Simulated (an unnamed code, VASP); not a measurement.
# Ir: VASP beside the unnamed code

```
Ir
1.0
     0.00000    2.22361    1.39909
     2.22361    0.00000    1.39909
     2.22361    2.22361    0.00000
Ir
1
Direct
  0.00000 0.00000 0.00000
```

Alike in both runs: task single point; functional LDA; k mesh 22 × 22 × 22; occupations gaussian, width 0.15 eV; no spin polarisation.

|  | VASP | unnamed code |
| --- | --- | --- |
| version | VASP 6.6.1 | unnamed code |
| potentials or method | VASP PAW LDA potentials, release 64 (Ir), cutoff 520 eV | scalar-relativistic, plane waves, PAW |
| valence electrons in the cell | 9 | 17 |

```csv
,VASP,unnamed code,unnamed code less VASP
gap on the k mesh at the Fermi level (eV),none,none,-
pressure (GPa),13.7,11.0,-2.72
"traceless stress, the component that is largest in VASP (GPa)",-24.81,-25.30,-0.490
```

LDA's correlation is that of Perdew and Zunger in VASP and of Perdew and Wang (1992) in the unnamed code. A gap of «none» marks a metal or a gap that the smearing closes. VASP's potentials hold 9 valence electrons a cell and the unnamed code's 17, so a difference there can come from the potentials and not from the codes.

Neither program's run includes spin-orbit coupling.

Time and hardware:

- unnamed code: 7.8 s of wall time on 1 thread of an Intel Xeon Platinum 8223CL (Skylake/Cascade Lake), started by `dft run input.yaml --threads 1 --pin off --max-ram 2048MiB --backend cpu --events-out ev --progress --plain --runs-dir out`.

Each run was timed once on a shared host, so it is rough. A run may also have computed things that aren't shown. The unnamed code was a development build.
